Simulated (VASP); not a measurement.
TaAs:

```
Ta As
1.0
    -1.72181    1.72181    5.86794
     1.72181   -1.72181    5.86794
     1.72181    1.72181   -5.86794
Ta As
2 2
Direct
  0.49997 0.49997 0.00000
  0.24997 0.74997 0.50000
  0.08263 0.08263 0.00000
  0.83263 0.33263 0.50000
```

Base run:

```yaml
Program: VASP 6.6.1
Functional: LDA
Potentials_or_basis: VASP PAW LDA potentials, release 64 (Ta_pv, As)
Cutoff: 520 eV
k_mesh: 11 × 11 × 11
Occupations: fermi-dirac, width 0.05 eV
Spin: no spin polarisation
Hubbard_terms: Ta d U = 5.0 eV
```

Its results: band gap on the k mesh zero (filled and empty bands touch); pressure 1.4 GPa; largest force 0.022 eV/Å.

Task: The run is repeated on the same cell with these changes: hubbard terms from Ta d U = 5.0 eV to Ta d U = 4.0 eV. What comes out?

Result: Band gap on the k mesh zero (bands 16 and 17 overlap by 0.01 eV); pressure -0.3 GPa; largest force 0.021 eV/Å.

Caveats: spin-orbit coupling is left out, which moves the levels of the heavy elements; U without spin polarisation on a metal has little footing; the U is typed as a test and isn't derived for this compound.

Cost: of two timed runs behind this (LDA+U single point; inputs of 4 atoms), the shorter needed 14 min of wall time and the longer 15 min, on one MPI rank of Intel Xeon 8259CL. Launch command: `mpirun -np 1 vasp_std > vasp.out`. The hosts were shared with other jobs, which can slow a run.
